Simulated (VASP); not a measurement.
# LiY3 (Pm-3m) in VASP: notebook

The runs below take LiY3 through single point, with PBE.

All numbers are computed with VASP 6.6.1; they aren't measurements. Logs are shortened: lines on timing, memory, paths and dates and some standing lists are left out, and cuts for length are marked.

## (1) The cell of the first run

Symmetry: Pm-3m, No. 221, cubic system. The conventional cell has a = 4.363 Å, b = 4.363 Å, c = 4.363 Å, α = 90.00°, β = 90.00°, γ = 90.00°. Within 4.1 Å of Li (site symmetry m-3m) lie 12 Y at 3.08 Å. Within 4.1 Å of Y (site symmetry 4/mmm) lie 4 Li at 3.08 Å and 8 Y at 3.08 Å.

## (2) Single point, PBE

INCAR

```
PREC     = Accurate       # precision mode
ENCUT    = 750            # plane-wave cutoff, eV
EDIFF    = 1E-6           # SCF threshold, eV
ISMEAR   = 1              # smearing method
SIGMA    = 0.1            # smearing width, eV
LREAL    = False          # projectors in reciprocal space
LASPH    = True           # aspherical terms in the spheres
NELM     = 120            # most SCF steps
ALGO     = Normal         # electronic algorithm
ISIF     = 2              # what is computed and relaxed
LWAVE    = False          # write WAVECAR
LCHARG   = True           # write CHGCAR
GGA      = PE             # functional
LELF     = True           # ELF
LVHAR    = True         
NBANDS   = 26             # bands
GGA_COMPAT= False
```

KPOINTS

```
Automatic mesh
0
Gamma
  5 5 5
```

POSCAR

```
LiY3
1.0
    4.3625664490      0.0000000000      0.0000000000
    0.0000000000      4.3625664490      0.0000000000
    0.0000000000      0.0000000000      4.3625664490
Li Y
1 3
Direct
    0.0000000000      0.0000000000      0.0000000000
    0.0000000000      0.5000000000      0.5000000000
    0.5000000000      0.0000000000      0.5000000000
    0.5000000000      0.5000000000      0.0000000000
```

Potentials or basis: VASP PAW PBE potentials, release 64 (Li_sv, Y_sv).

The run is started by

```bash
cat potpaw_PBE.64/Li_sv/POTCAR potpaw_PBE.64/Y_sv/POTCAR > POTCAR
mpirun -np 1 vasp_std > vasp.out
```

OUTCAR:

```text
PREC = Accurate
   ENCUT = 750
   EDIFF = 1E-6
   ISMEAR = 1
   LREAL = False
   LASPH = True
   NELM = 120
   ISIF = 2
   GGA = PE

 ion  position               nearest neighbor table
   1  0.000  0.000  0.000-   2 3.08   3 3.08   4 3.08   2 3.08   3 3.08   2 3.08   4 3.08   2 3.08
                             3 3.08   4 3.08   3 3.08   4 3.08
   2  0.000  0.500  0.500-   1 3.08   3 3.08   4 3.08   1 3.08   4 3.08   1 3.08   3 3.08   1 3.08
                             3 3.08   4 3.08   4 3.08   3 3.08
   3  0.500  0.000  0.500-   1 3.08   2 3.08   4 3.08   1 3.08   4 3.08   2 3.08   4 3.08   4 3.08
                             1 3.08   2 3.08   1 3.08   2 3.08
   4  0.500  0.500  0.000-   1 3.08   2 3.08   3 3.08   2 3.08   3 3.08   1 3.08   3 3.08   3 3.08
                             1 3.08   2 3.08   2 3.08   1 3.08

  LATTYP: Found a simple cubic cell.
 ALAT       =     4.3625664490

  Lattice vectors:

 A1 = (   4.3625664490,   0.0000000000,   0.0000000000)
 A2 = (   0.0000000000,   4.3625664490,   0.0000000000)
 A3 = (   0.0000000000,   0.0000000000,   4.3625664490)

Analysis of symmetry for initial positions (statically):
=====================================================================
 Subroutine PRICEL returns:
 Original cell was already a primitive cell.

 Routine SETGRP: Setting up the symmetry group for a
 simple cubic supercell.

 Subroutine GETGRP returns: Found 48 space group operations
 (whereof 48 operations were pure point group operations)
 out of a pool of 48 trial point group operations.

The static configuration has the point symmetry O_h .

Analysis of symmetry for dynamics (positions and initial velocities):
=====================================================================
 Subroutine PRICEL returns:
 Original cell was already a primitive cell.

 Routine SETGRP: Setting up the symmetry group for a
 simple cubic supercell.

 Subroutine GETGRP returns: Found 48 space group operations
 (whereof 48 operations were pure point group operations)
 out of a pool of 48 trial point group operations.

The dynamic configuration has the point symmetry O_h .

 Subroutine INISYM returns: Found 48 space group operations
 (whereof 48 operations are pure point group operations),
 and found     1 'primitive' translations

----------------------------------------------------------------------------------------

                                     Primitive cell

  volume of cell :      83.0283

  direct lattice vectors                    reciprocal lattice vectors
     4.362566449  0.000000000  0.000000000     0.229222870  0.000000000  0.000000000
     0.000000000  4.362566449  0.000000000     0.000000000  0.229222870  0.000000000
     0.000000000  0.000000000  4.362566449     0.000000000  0.000000000  0.229222870

  length of vectors
     4.362566449  4.362566449  4.362566449     0.229222870  0.229222870  0.229222870

  position of ions in fractional coordinates (direct lattice)
     0.000000000  0.000000000  0.000000000
     0.000000000  0.500000000  0.500000000
     0.500000000  0.000000000  0.500000000
     0.500000000  0.500000000  0.000000000

  ion indices of the primitive-cell ions
   primitive index   ion index
                 1           1
                 2           2
                 3           3
                 4           4

----------------------------------------------------------------------------------------

 KPOINTS: Automatic mesh

Automatic generation of k-mesh.
 Grid dimensions read from file:
 generate k-points for:    5    5    5

 Generating k-lattice:

  Cartesian coordinates                     Fractional coordinates (reciprocal lattice)
     0.045844574  0.000000000  0.000000000     0.200000000  0.000000000  0.000000000
     0.000000000  0.045844574  0.000000000     0.000000000  0.200000000  0.000000000
     0.000000000  0.000000000  0.045844574     0.000000000  0.000000000  0.200000000

  Length of vectors
     0.045844574  0.045844574  0.045844574

  Shift w.r.t. Gamma in fractional coordinates (k-lattice)
     0.000000000  0.000000000  0.000000000

 Subroutine IBZKPT returns following result:
 ===========================================

 Found     10 irreducible k-points:

 Following reciprocal coordinates:
            Coordinates               Weight
  0.000000  0.000000  0.000000      1.000000
  0.200000  0.000000  0.000000      6.000000
  0.400000  0.000000  0.000000      6.000000
  0.200000  0.200000  0.000000     12.000000
  0.400000  0.200000  0.000000     24.000000
  0.400000  0.400000  0.000000     12.000000
  0.200000  0.200000  0.200000      8.000000
  0.400000  0.200000  0.200000     24.000000
  0.400000  0.400000  0.200000     24.000000
  0.400000  0.400000  0.400000      8.000000
   k-points           NKPTS =     10   k-points in BZ     NKDIM =     10   number of bands    NBANDS=     26
   number of dos      NEDOS =    301   number of ions     NIONS =      4
   total plane-waves  NPLWV =  64000
   dimension x,y,z NGX =    40 NGY =   40 NGZ =   40
   dimension x,y,z NGXF=    80 NGYF=   80 NGZF=   80
   ions per type =               1   3
   NGX,Y,Z   is equivalent  to a cutoff of  15.24, 15.24, 15.24 a.u.
   NGXF,Y,Z  is equivalent  to a cutoff of  30.49, 30.49, 30.49 a.u.
 SYSTEM =  unknown system
   PREC   = accura    normal or accurate (medium, high low for compatibility)
   ISTART =      0    job   : 0-new  1-cont  2-samecut
   ICHARG =      2    charge: 1-file 2-atom 10-const
   ISPIN  =      1    spin polarized calculation?
   LNONCOLLINEAR =      F non collinear calculations
   LSORBIT =      F    spin-orbit coupling
   LASPH  =      T    aspherical Exc in radial PAW
   ENCUT  =  750.0 eV  55.12 Ry    7.42 a.u.   9.74  9.74  9.74*2*pi/ulx,y,z
   NELM   =    120;   NELMIN=  2; NELMDL= -5     # of ELM steps
   EDIFF  = 0.1E-05   stopping-criterion for ELM
   LREAL  =      F    real-space projection
   EDIFFG = 0.1E-04   stopping-criterion for IOM
   NSW    =      0    number of steps for IOM
   IBRION =     -1    ionic relax: 0-MD 1-quasi-New 2-CG
   NFREE  =      0    steps in history (QN), initial steepest desc. (CG)
   ISIF   =      2    stress and relaxation
   ISYM   =      2    0-nonsym 1-usesym 2-fastsym
   POTIM  = 0.5000    time-step for ionic-motion
   TEBEG  =    0.0;   TEEND  =   0.0 temperature during run
   PSTRESS=    0.0 pullay stress
   NELECT =      36.0000    total number of electrons
   NUPDOWN=      -1.0000    fix difference up-down
   EMIN   =  10.00;   EMAX   =-10.00  energy-range for DOS
   EFERMI =   0.00;   METHOD = LEGACY
   ISMEAR =     1;   SIGMA  =   0.10  broadening in eV -4-tet -1-fermi 0-gaus
   EFERMI_NEDOS =   21; number of points for ismear=-14 and -15
   IALGO  =     38    algorithm
   IMIX   =      4    mixing-type and parameters
     AMIX     =   0.40;   BMIX     =  1.00
     AMIX_MAG =   1.60;   BMIX_MAG =  1.00
  volume/ion in A,a.u.               =      20.76       140.08
  Fermi-wavevector in a.u.,A,eV,Ry     =   1.239083  2.341527 20.889376  1.535326
  Thomas-Fermi vector in A             =   2.373581
   LORBIT       =      0    0 simple, 1 ext, 2 COOP (PROOUT), +10 PAW based schemes
   GGA     = PE    functional components
   LHFCALC =     F    Hartree Fock is set to
   AEXX    =    0.0000 exact exchange contribution
   IVDW    =     0    specifies the selected vdW correction
   LEPSILON=     F    determine dielectric tensor
   LRPA    =     F    only Hartree local field effects (RPA)
 non-spin polarized calculation
 Methfessel and Paxton  Order N= 1 SIGMA  =   0.10
  energy-cutoff  :      750.00
  volume of cell :       83.03
 maximum number of plane-waves:      3887
 NGX is ok and might be reduce to    40

 number of electron      36.0000002 magnetization

 Free energy of the ion-electron system (eV)
  ---------------------------------------------------
  ext. energy  EPLUGINS =         0.00000000
  ---------------------------------------------------
  free energy    TOTEN  =       -18.72728104 eV

  energy without entropy =      -18.72451981  energy(sigma->0) =      -18.72636063

 E-fermi :   4.3629     XC(G=0): -10.4282

 val. band max:        4.2360464660   @ k =   0.4000   0.0000   0.0000
 cond. band min:       4.3859147941   @ k =   0.4000   0.4000   0.2000
 fundamental gap:      0.1498683281
 Fermi energy:         4.3628741394

 k-point     1 :       0.0000    0.0000    0.0000
  band No.  band energies     occupation
      1     -40.5602      2.00000
      2     -37.7940      2.00000
      3     -37.4089      2.00000
      4     -37.4089      2.00000
      5     -18.4378      2.00000
      6     -18.4378      2.00000
[... 18 lines left out ...]
     25       8.4310      0.00000
     26       8.4310      0.00000

 k-point     2 :       0.2000    0.0000    0.0000
  band No.  band energies     occupation
      1     -40.5600      2.00000
      2     -37.7624      2.00000
      3     -37.4417      2.00000
      4     -37.4083      2.00000
      5     -18.3670      2.00000
      6     -18.3670      2.00000
[... 18 lines left out ...]
     25       9.3071      0.00000
     26       9.3530      0.00000

 k-point     3 :       0.4000    0.0000    0.0000
  band No.  band energies     occupation
      1     -40.5597      2.00000
      2     -37.6886      2.00000
      3     -37.5175      2.00000
      4     -37.4074      2.00000
      5     -18.2175      2.00000
      6     -18.2175      2.00000
[... 166 lines left out ...]
 k-point     9 :       0.4000    0.4000    0.2000
  band No.  band energies     occupation
      1     -40.5593      2.00000
      2     -37.5888      2.00000
      3     -37.5237      2.00000
      4     -37.4960      2.00000
      5     -18.6545      2.00000
      6     -18.2389      2.00000
[... 18 lines left out ...]
     25       8.1652      0.00000
     26       8.2206      0.00000

 k-point    10 :       0.4000    0.4000    0.4000
  band No.  band energies     occupation
      1     -40.5592      2.00000
      2     -37.5597      2.00000
      3     -37.5224      2.00000
      4     -37.5224      2.00000
      5     -18.8912      2.00000
      6     -18.2452      2.00000
[... 18 lines left out ...]
     25       8.1784      0.00000
     26       8.1784      0.00000

------------------------ aborting loop because EDIFF is reached ----------------------------------------

  FORCE on cell =-STRESS in cart. coord.  units (eV):
  Direction    XX          YY          ZZ          XY          YZ          ZX
  --------------------------------------------------------------------------------------
  -------------------------------------------------------------------------------------
  Total       10.2331597     10.2331597     10.2331597     -0.0000000      0.0000000      0.0000000
  in kB      197.4668368    197.4668368    197.4668368     -0.0000000      0.0000000      0.0000000
  external PRESSURE =     197.4668368 kB  Pullay stress =       0.0000000 kB

 VOLUME and BASIS-vectors are now :
 -----------------------------------------------------------------------------
  energy-cutoff  :      750.00
  volume of cell :       83.03
      direct lattice vectors                 reciprocal lattice vectors
     4.362566449  0.000000000  0.000000000     0.229222870  0.000000000  0.000000000
     0.000000000  4.362566449  0.000000000     0.000000000  0.229222870  0.000000000
     0.000000000  0.000000000  4.362566449     0.000000000  0.000000000  0.229222870

 POSITION                                       TOTAL-FORCE (eV/Angst)
 -----------------------------------------------------------------------------------
      0.00000      0.00000      0.00000         0.000000      0.000000      0.000000
      0.00000      2.18128      2.18128         0.000000      0.000000      0.000000
      2.18128      0.00000      2.18128         0.000000      0.000000      0.000000
      2.18128      2.18128      0.00000         0.000000      0.000000      0.000000
 -----------------------------------------------------------------------------------
    total drift:                               -0.000000     -0.000000     -0.000000

  FREE ENERGIE OF THE ION-ELECTRON SYSTEM (eV)
  ---------------------------------------------------
  free  energy   TOTEN  =       -18.7272810445 eV

  energy  without entropy=      -18.7245198063  energy(sigma->0) =      -18.72636063
```

Run time: 39 s. Hardware: 1 thread of Intel Xeon (Emerald Rapids), shared host; peak memory 0.26 GiB.

What came out:

* Free energy: -18.7273 eV
* Pressure: 19.7 GPa
* Band gap on the k mesh: zero (bands 18 and 19 overlap by 1.54 eV)

Levels at points of the mesh, in eV from the Fermi level:
| k point | band 14 | band 15 | band 16 | band 17 | band 18 | band 19 | band 20 | band 21 | band 22 | band 23 |
| --- | --- | --- | --- | --- | --- | --- | --- | --- | --- | --- |
| (0.00, 0.00, 0.00) | -4.76 | -3.15 | -1.17 | -1.17 | -0.89 | -0.89 | -0.89 | 3.22 | 3.22 | 3.22 |

Caveat: the cell stands under pressure.

## (3) Single point, PBE

This run uses another cell than the first one, of 17.01 Å³/atom.

INCAR

```
SYSTEM = LiY3
  ALGO = Normal
  EDIFF = 1E-6
  ENCUT = 750
  GGA = PE
  GGA_COMPAT = .False.
  ISIF = 2
  ISMEAR = 1
  LASPH = .True.
  LCHARG = .False.
  LREAL = .False.
  LWAVE = .False.
  NBANDS = 26
  NELM = 120
  PREC = Accurate
  SIGMA = 0.1
```

KPOINTS

```
k-points
0
Gamma
  5 5 5
  0 0 0
```

POSCAR

```
LiY3
1.0
    4.0825101784      0.0000000000      0.0000000000
    0.0000000000      4.0825101784      0.0000000000
    0.0000000000      0.0000000000      4.0825101784
Li Y
1 3
Direct
    0.0000000000      0.0000000000      0.0000000000
    0.5000000000      0.0000000000      0.0000000000
    0.0000000000      0.0000000000      0.5000000000
    0.0000000000      0.5000000000      0.0000000000
```

Potentials or basis: VASP PAW PBE potentials, release 64 (Li_sv, Y_sv).

The run is started by

```bash
cat potpaw_PBE.64/Li_sv/POTCAR potpaw_PBE.64/Y_sv/POTCAR > POTCAR
mpirun -np 1 vasp_std > vasp.out
```

OUTCAR:

```text
SYSTEM = LiY3
   EDIFF = 1E-6
   ENCUT = 750
   GGA = PE
   ISIF = 2
   ISMEAR = 1
   LASPH = .True.
   LREAL = .False.
   NELM = 120
   PREC = Accurate

 ion  position               nearest neighbor table
   1  0.000  0.000  0.000-   2 2.04   3 2.04   4 2.04   3 2.04   4 2.04   2 2.04
   2  0.500  0.000  0.000-   1 2.04   1 2.04   4 2.89   3 2.89   4 2.89   3 2.89   3 2.89   4 2.89
                             3 2.89   4 2.89
   3  0.000  0.000  0.500-   1 2.04   1 2.04   4 2.89   2 2.89   2 2.89   4 2.89   4 2.89   4 2.89
                             2 2.89   2 2.89
   4  0.000  0.500  0.000-   1 2.04   1 2.04   3 2.89   3 2.89   2 2.89   2 2.89   3 2.89   3 2.89
[... 476 lines left out ...]
  -------------------------------------------------------------------------------------
  Total       25.5594877     25.5594877     25.5594877     -0.0000000     -0.0000000     -0.0000000
  in kB      601.8397920    601.8397920    601.8397920     -0.0000000     -0.0000000     -0.0000000
  external PRESSURE =     601.8397920 kB  Pullay stress =       0.0000000 kB

 VOLUME and BASIS-vectors are now :
 -----------------------------------------------------------------------------
  energy-cutoff  :      750.00
  volume of cell :       68.04
      direct lattice vectors                 reciprocal lattice vectors
     4.082510178  0.000000000  0.000000000     0.244947338  0.000000000  0.000000000
     0.000000000  4.082510178  0.000000000     0.000000000  0.244947338  0.000000000
     0.000000000  0.000000000  4.082510178     0.000000000  0.000000000  0.244947338

 POSITION                                       TOTAL-FORCE (eV/Angst)
 -----------------------------------------------------------------------------------
      0.00000      0.00000      0.00000         0.000000      0.000000      0.000000
      2.04126      0.00000      0.00000         0.000000      0.000000      0.000000
      0.00000      0.00000      2.04126         0.000000      0.000000      0.000000
      0.00000      2.04126      0.00000         0.000000      0.000000      0.000000
 -----------------------------------------------------------------------------------
    total drift:                                0.000000      0.000000     -0.000000

  FREE ENERGIE OF THE ION-ELECTRON SYSTEM (eV)
  ---------------------------------------------------
  free  energy   TOTEN  =        -7.9342714287 eV

  energy  without entropy=       -7.9366507867  energy(sigma->0) =       -7.93506455
```

stdout:

```text
POSCAR found type information on POSCAR LiY
 POSCAR found :  2 types and       4 ions
 scaLAPACK will be used
 LDA part: xc-table for (Slater+PW92), standard interpolation
 POSCAR, INCAR and KPOINTS ok, starting setup
 FFT: planning ... GRIDC
 FFT: planning ... GRID_SOFT
 FFT: planning ... GRID
 WAVECAR not read
 entering main loop
```

Wall time 36 s (1 thread of Intel Xeon 8481C, shared host); peak memory 0.22 GiB.

Results:

```yaml
Free_energy: -7.9343 eV
Pressure: 60.2 GPa
Band_gap_on_the_k_mesh: zero (bands 18 and 19 overlap by 2.81 eV)
```

Caveat: the cell stands under pressure.

[end of part 1 of 2]

The gap in the log of VASP goes by the Fermi energy; the results here count the filled bands.